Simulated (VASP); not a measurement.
# PbF2 (Fm-3m) in VASP: settings compared

PbF2 is run at these levels: PBE, PBEsol; tasks: single point.

Everything below comes from runs of VASP 6.6.1. Logs are shortened: lines on timing, memory, paths and dates and some standing lists are left out, and cuts for length are marked.

## 1. The cell of the first run

It takes space group Fm-3m (No. 225, cubic). The conventional cell has a = 5.916 Å, b = 5.916 Å, c = 5.916 Å, α = 90.00°, β = 90.00°, γ = 90.00°. Within 3.4 Å of Pb (site symmetry m-3m) lie 8 F at 2.56 Å. Within 3.4 Å of F (site symmetry -43m) lie 4 Pb at 2.56 Å and 6 F at 2.96 Å.

## 2. Single point, PBE

File INCAR:

```
ALGO = Normal
EDIFF = 1E-6
ENCUT = 600
GGA = PE
GGA_COMPAT = F
ISIF = 2
ISMEAR = 1
LASPH = T
LCHARG = F
LREAL = F
LWAVE = F
NBANDS = 21
NELM = 120
PREC = Accurate
SIGMA = 0.075
```

File KPOINTS:

```
k-points
0
Gamma
  4 4 4
```

File POSCAR:

```
PbF2
1.0
    0.0000000000      2.9579484323      2.9579484323
    2.9579484323      0.0000000000      2.9579484323
    2.9579484323      2.9579484323      0.0000000000
Pb F
1 2
Direct
    0.0000000000      0.0000000000      0.0000000000
    0.7500000000      0.7500000000      0.7500000000
    0.2500000000      0.2500000000      0.2500000000
```

Potentials or basis: VASP PAW PBE potentials, release 64 (Pb_d, F).

Launch:

```sh
$ cat potpaw_PBE.64/Pb_d/POTCAR potpaw_PBE.64/F/POTCAR > POTCAR
$ mpirun -np 1 vasp_std > vasp.out
```

OUTCAR:

```text
EDIFF = 1E-6
   ENCUT = 600
   GGA = PE
   ISIF = 2
   ISMEAR = 1
   LASPH = T
   LREAL = F
   NELM = 120
   PREC = Accurate

 ion  position               nearest neighbor table
   1  0.000  0.000  0.000-   2 2.56   3 2.56   2 2.56   2 2.56   3 2.56   2 2.56   3 2.56   3 2.56

   2  0.750  0.750  0.750-   1 2.56   1 2.56   1 2.56   1 2.56
   3  0.250  0.250  0.250-   1 2.56   1 2.56   1 2.56   1 2.56

  LATTYP: Found a face centered cubic cell.
 ALAT       =     5.9158968646

  Lattice vectors:

 A1 = (   0.0000000000,   2.9579484323,   2.9579484323)
 A2 = (   2.9579484323,   0.0000000000,   2.9579484323)
 A3 = (   2.9579484323,   2.9579484323,   0.0000000000)

Analysis of symmetry for initial positions (statically):
=====================================================================
 Subroutine PRICEL returns:
 Original cell was already a primitive cell.

 Routine SETGRP: Setting up the symmetry group for a
 face centered cubic supercell.

 Subroutine GETGRP returns: Found 48 space group operations
 (whereof 48 operations were pure point group operations)
 out of a pool of 48 trial point group operations.

The static configuration has the point symmetry O_h .

Analysis of symmetry for dynamics (positions and initial velocities):
=====================================================================
 Subroutine PRICEL returns:
 Original cell was already a primitive cell.

 Routine SETGRP: Setting up the symmetry group for a
 face centered cubic supercell.

 Subroutine GETGRP returns: Found 48 space group operations
 (whereof 48 operations were pure point group operations)
 out of a pool of 48 trial point group operations.

The dynamic configuration has the point symmetry O_h .

 Subroutine INISYM returns: Found 48 space group operations
 (whereof 48 operations are pure point group operations),
 and found     1 'primitive' translations

----------------------------------------------------------------------------------------

                                     Primitive cell

  volume of cell :      51.7609

  direct lattice vectors                    reciprocal lattice vectors
     0.000000000  2.957948432  2.957948432    -0.169036077  0.169036077  0.169036077
     2.957948432  0.000000000  2.957948432     0.169036077 -0.169036077  0.169036077
     2.957948432  2.957948432  0.000000000     0.169036077  0.169036077 -0.169036077

  length of vectors
     4.183170790  4.183170790  4.183170790     0.292779074  0.292779074  0.292779074

  position of ions in fractional coordinates (direct lattice)
     0.000000000  0.000000000  0.000000000
     0.750000000  0.750000000  0.750000000
     0.250000000  0.250000000  0.250000000

  ion indices of the primitive-cell ions
   primitive index   ion index
                 1           1
                 2           2
                 3           3

----------------------------------------------------------------------------------------

 KPOINTS: k-points

Automatic generation of k-mesh.
 Grid dimensions read from file:
 generate k-points for:    4    4    4

 Generating k-lattice:

  Cartesian coordinates                     Fractional coordinates (reciprocal lattice)
    -0.042259019  0.042259019  0.042259019     0.250000000  0.000000000  0.000000000
     0.042259019 -0.042259019  0.042259019     0.000000000  0.250000000  0.000000000
     0.042259019  0.042259019 -0.042259019     0.000000000  0.000000000  0.250000000

  Length of vectors
     0.073194769  0.073194769  0.073194769

  Shift w.r.t. Gamma in fractional coordinates (k-lattice)
     0.000000000  0.000000000  0.000000000

 Subroutine IBZKPT returns following result:
 ===========================================

 Found      8 irreducible k-points:

 Following reciprocal coordinates:
            Coordinates               Weight
  0.000000  0.000000  0.000000      1.000000
  0.250000  0.000000  0.000000      8.000000
  0.500000  0.000000  0.000000      4.000000
  0.250000  0.250000  0.000000      6.000000
  0.500000  0.250000  0.000000     24.000000
 -0.250000  0.250000  0.000000     12.000000
  0.500000  0.500000  0.000000      3.000000
 -0.250000  0.500000  0.250000      6.000000
   k-points           NKPTS =      8   k-points in BZ     NKDIM =      8   number of bands    NBANDS=     21
   number of dos      NEDOS =    301   number of ions     NIONS =      3
   total plane-waves  NPLWV =  46656
   dimension x,y,z NGX =    36 NGY =   36 NGZ =   36
   dimension x,y,z NGXF=    72 NGYF=   72 NGZF=   72
   ions per type =               1   2
   NGX,Y,Z   is equivalent  to a cutoff of  14.31, 14.31, 14.31 a.u.
   NGXF,Y,Z  is equivalent  to a cutoff of  28.61, 28.61, 28.61 a.u.
 SYSTEM =  unknown system
   PREC   = accura    normal or accurate (medium, high low for compatibility)
   ISTART =      0    job   : 0-new  1-cont  2-samecut
   ICHARG =      2    charge: 1-file 2-atom 10-const
   ISPIN  =      1    spin polarized calculation?
   LNONCOLLINEAR =      F non collinear calculations
   LSORBIT =      F    spin-orbit coupling
   LASPH  =      T    aspherical Exc in radial PAW
   ENCUT  =  600.0 eV  44.10 Ry    6.64 a.u.   8.35  8.35  8.35*2*pi/ulx,y,z
   NELM   =    120;   NELMIN=  2; NELMDL= -5     # of ELM steps
   EDIFF  = 0.1E-05   stopping-criterion for ELM
   LREAL  =      F    real-space projection
   EDIFFG = 0.1E-04   stopping-criterion for IOM
   NSW    =      0    number of steps for IOM
   IBRION =     -1    ionic relax: 0-MD 1-quasi-New 2-CG
   NFREE  =      0    steps in history (QN), initial steepest desc. (CG)
   ISIF   =      2    stress and relaxation
   ISYM   =      2    0-nonsym 1-usesym 2-fastsym
   POTIM  = 0.5000    time-step for ionic-motion
   TEBEG  =    0.0;   TEEND  =   0.0 temperature during run
   PSTRESS=    0.0 pullay stress
   NELECT =      28.0000    total number of electrons
   NUPDOWN=      -1.0000    fix difference up-down
   EMIN   =  10.00;   EMAX   =-10.00  energy-range for DOS
   EFERMI =   0.00;   METHOD = LEGACY
   ISMEAR =     1;   SIGMA  =   0.07  broadening in eV -4-tet -1-fermi 0-gaus
   EFERMI_NEDOS =   21; number of points for ismear=-14 and -15
   IALGO  =     38    algorithm
   IMIX   =      4    mixing-type and parameters
     AMIX     =   0.40;   BMIX     =  1.00
     AMIX_MAG =   1.60;   BMIX_MAG =  1.00
  volume/ion in A,a.u.               =      17.25       116.43
  Fermi-wavevector in a.u.,A,eV,Ry     =   1.333911  2.520727 24.209105  1.779319
  Thomas-Fermi vector in A             =   2.462733
   LORBIT       =      0    0 simple, 1 ext, 2 COOP (PROOUT), +10 PAW based schemes
   GGA     = PE    functional components
   LHFCALC =     F    Hartree Fock is set to
   AEXX    =    0.0000 exact exchange contribution
   IVDW    =     0    specifies the selected vdW correction
   LEPSILON=     F    determine dielectric tensor
   LRPA    =     F    only Hartree local field effects (RPA)
 non-spin polarized calculation
 Methfessel and Paxton  Order N= 1 SIGMA  =   0.07
  energy-cutoff  :      600.00
  volume of cell :       51.76
 maximum number of plane-waves:      1759
 NGX is ok and might be reduce to    36

 number of electron      28.0000009 magnetization

 Free energy of the ion-electron system (eV)
  ---------------------------------------------------
  ext. energy  EPLUGINS =         0.00000000
  ---------------------------------------------------
  free energy    TOTEN  =       -14.33120398 eV

  energy without entropy =      -14.33216749  energy(sigma->0) =      -14.33152515

 E-fermi :   2.0143     XC(G=0):  -9.4350

 val. band max:        1.9601327181   @ k =  -0.2500   0.5000   0.2500
 cond. band min:       6.3755477676   @ k =   0.5000   0.5000   0.0000
 fundamental gap:      4.4154150496
 Fermi energy:         2.0143405358

 k-point     1 :       0.0000    0.0000    0.0000
  band No.  band energies     occupation
      1     -19.1849      2.00000
      2     -18.5554      2.00000
      3     -12.4851      2.00000
      4     -12.4851      2.00000
      5     -12.4851      2.00000
      6     -12.4261      2.00000
      7     -12.4261      2.00000
      8      -2.6907      2.00000
      9      -0.5530      2.00000
     10      -0.5530      2.00000
     11      -0.5530      2.00000
     12      -0.0549      2.00000
     13      -0.0549      2.00000
     14      -0.0549      2.00000
     15       8.7413      0.00000
     16       8.7413      0.00000
     17       8.7413      0.00000
     18      12.6176      0.00000
     19      17.1225      0.00000
     20      17.1225      0.00000
     21      19.5037      0.00000

 k-point     2 :       0.2500    0.0000    0.0000
  band No.  band energies     occupation
      1     -19.0743      2.00000
      2     -18.6550      2.00000
      3     -12.4688      2.00000
      4     -12.4688      2.00000
      5     -12.4202      2.00000
      6     -12.4202      2.00000
      7     -12.3751      2.00000
      8      -3.4634      2.00000
      9      -0.8673      2.00000
     10      -0.6591      2.00000
     11      -0.6591      2.00000
     12      -0.1392      2.00000
     13      -0.1392      2.00000
     14       1.0951      2.00000
     15       7.4760      0.00000
     16       9.1871      0.00000
     17       9.1871      0.00000
     18      14.8527      0.00000
     19      16.1283      0.00000
     20      16.1283      0.00000
     21      17.6676      0.00000

 k-point     3 :       0.5000    0.0000    0.0000
  band No.  band energies     occupation
      1     -18.8937      2.00000
      2     -18.8195      2.00000
      3     -12.4683      2.00000
      4     -12.4683      2.00000
      5     -12.3980      2.00000
      6     -12.3980      2.00000
      7     -12.2711      2.00000
      8      -3.9945      2.00000
      9      -1.1092      2.00000
     10      -0.7615      2.00000
     11      -0.7615      2.00000
     12      -0.2225      2.00000
     13      -0.2225      2.00000
     14       1.9246      2.07065
     15       6.9854      0.00000
     16       9.6471      0.00000
     17       9.6472      0.00000
     18      15.1908      0.00000
     19      15.7180      0.00000
     20      15.7180      0.00000
     21      16.2425      0.00000

 k-point     4 :       0.2500    0.2500    0.0000
  band No.  band energies     occupation
      1     -19.0462      2.00000
      2     -18.6768      2.00000
      3     -12.4434      2.00000
      4     -12.4409      2.00000
      5     -12.4409      2.00000
      6     -12.4137      2.00000
      7     -12.3626      2.00000
      8      -3.7380      2.00000
      9      -1.1650      2.00000
     10      -1.1650      2.00000
     11      -0.1151      2.00000
     12       0.1974      2.00000
     13       0.1974      2.00000
     14       0.9786      2.00000
     15       7.0255      0.00000
     16       9.3619      0.00000
     17       9.3619      0.00000
     18      13.1889      0.00000
     19      17.4855      0.00000
     20      17.6800      0.00000
     21      17.6837      0.00000

 k-point     5 :       0.5000    0.2500    0.0000
  band No.  band energies     occupation
      1     -18.9052      2.00000
      2     -18.7981      2.00000
      3     -12.4507      2.00000
      4     -12.4334      2.00000
      5     -12.3982      2.00000
      6     -12.3805      2.00000
      7     -12.2917      2.00000
      8      -4.2723      2.00000
      9      -1.4494      2.00000
     10      -1.2969      2.00000
     11      -0.2270      2.00000
     12       0.1646      2.00000
     13       0.1832      2.00000
     14       1.8377      2.00432
     15       7.1398      0.00000
     16       8.9501      0.00000
     17       9.7682      0.00000
     18      12.3680      0.00000
     19      16.9400      0.00000
     20      17.6330      0.00000
     21      18.5045      0.00000

 k-point     6 :      -0.2500    0.2500    0.0000
  band No.  band energies     occupation
      1     -18.9481      2.00000
      2     -18.7632      2.00000
      3     -12.4447      2.00000
      4     -12.4373      2.00000
      5     -12.4291      2.00000
      6     -12.3702      2.00000
      7     -12.3230      2.00000
      8      -4.0685      2.00000
      9      -1.2672      2.00000
     10      -0.8438      2.00000
     11      -0.7607      2.00000
     12      -0.1258      2.00000
     13       0.2789      2.00000
     14       1.7152      2.00000
     15       7.4582      0.00000
     16       8.7217      0.00000
     17       9.6226      0.00000
     18      13.5600      0.00000
     19      15.7232      0.00000
     20      17.4131      0.00000
     21      19.0629      0.00000

 k-point     7 :       0.5000    0.5000    0.0000
  band No.  band energies     occupation
      1     -18.9012      2.00000
      2     -18.7925      2.00000
      3     -12.4634      2.00000
      4     -12.4013      2.00000
      5     -12.3949      2.00000
      6     -12.3949      2.00000
      7     -12.2475      2.00000
      8      -4.5088      2.00000
      9      -1.6443      2.00000
     10      -1.6443      2.00000
     11       0.3700      2.00000
     12       0.3720      2.00000
     13       0.3720      2.00000
     14       1.8127      2.00096
     15       6.3755      0.00000
     16       9.8807      0.00000
     17       9.8807      0.00000
     18      10.9087      0.00000
     19      16.1832      0.00000
     20      18.6510      0.00000
     21      19.2809      0.00000

 k-point     8 :      -0.2500    0.5000    0.2500
  band No.  band energies     occupation
      1     -18.8472      2.00000
      2     -18.8472      2.00000
      3     -12.4474      2.00000
      4     -12.4161      2.00000
      5     -12.3949      2.00000
      6     -12.3243      2.00000
      7     -12.3243      2.00000
      8      -4.4609      2.00000
      9      -1.8133      2.00000
     10      -0.7614      2.00000
     11      -0.7614      2.00000
     12       0.3077      2.00000
     13       0.4345      2.00000
     14       1.9601      1.93514
     15       8.0292      0.00000
     16       8.0292      0.00000
     17       9.4620      0.00000
     18      12.1288      0.00000
     19      16.4991      0.00000
     20      18.1605      0.00000
     21      18.1605      0.00000

------------------------ aborting loop because EDIFF is reached ----------------------------------------

  FORCE on cell =-STRESS in cart. coord.  units (eV):
  Direction    XX          YY          ZZ          XY          YZ          ZX
  --------------------------------------------------------------------------------------
  -------------------------------------------------------------------------------------
  Total        0.9334192      0.9334192      0.9334192      0.0000000     -0.0000000     -0.0000000
  in kB       28.8925264     28.8925264     28.8925264      0.0000000     -0.0000000     -0.0000000
  external PRESSURE =      28.8925264 kB  Pullay stress =       0.0000000 kB

 VOLUME and BASIS-vectors are now :
 -----------------------------------------------------------------------------
  energy-cutoff  :      600.00
  volume of cell :       51.76
      direct lattice vectors                 reciprocal lattice vectors
     0.000000000  2.957948432  2.957948432    -0.169036077  0.169036077  0.169036077
     2.957948432  0.000000000  2.957948432     0.169036077 -0.169036077  0.169036077
     2.957948432  2.957948432  0.000000000     0.169036077  0.169036077 -0.169036077

 POSITION                                       TOTAL-FORCE (eV/Angst)
 -----------------------------------------------------------------------------------
      0.00000      0.00000      0.00000         0.000000      0.000000     -0.000000
      4.43692      4.43692      4.43692         0.000000      0.000000      0.000000
      1.47897      1.47897      1.47897        -0.000000     -0.000000     -0.000000
 -----------------------------------------------------------------------------------
    total drift:                                0.000000      0.000000      0.000000

  FREE ENERGIE OF THE ION-ELECTRON SYSTEM (eV)
  ---------------------------------------------------
  free  energy   TOTEN  =       -14.3312039784 eV

  energy  without entropy=      -14.3321674899  energy(sigma->0) =      -14.33152515
```

Run time: 28 s. Hardware: 1 thread of Intel Xeon 8259CL, shared host; peak memory 0.2 GiB.

What came out:

| Property | Result |
| --- | --- |
| Free energy | -14.3312 eV |
| Pressure | 2.9 GPa |
| Band gap on the k mesh | 4.42 eV (least direct gap 4.56 eV) |

Caveat: the k points lie up to 0.46 Å⁻¹ apart; spin-orbit coupling is left out, which moves the levels of the heavy elements. A k mesh can miss the band edges.

[end of part 1 of 2]
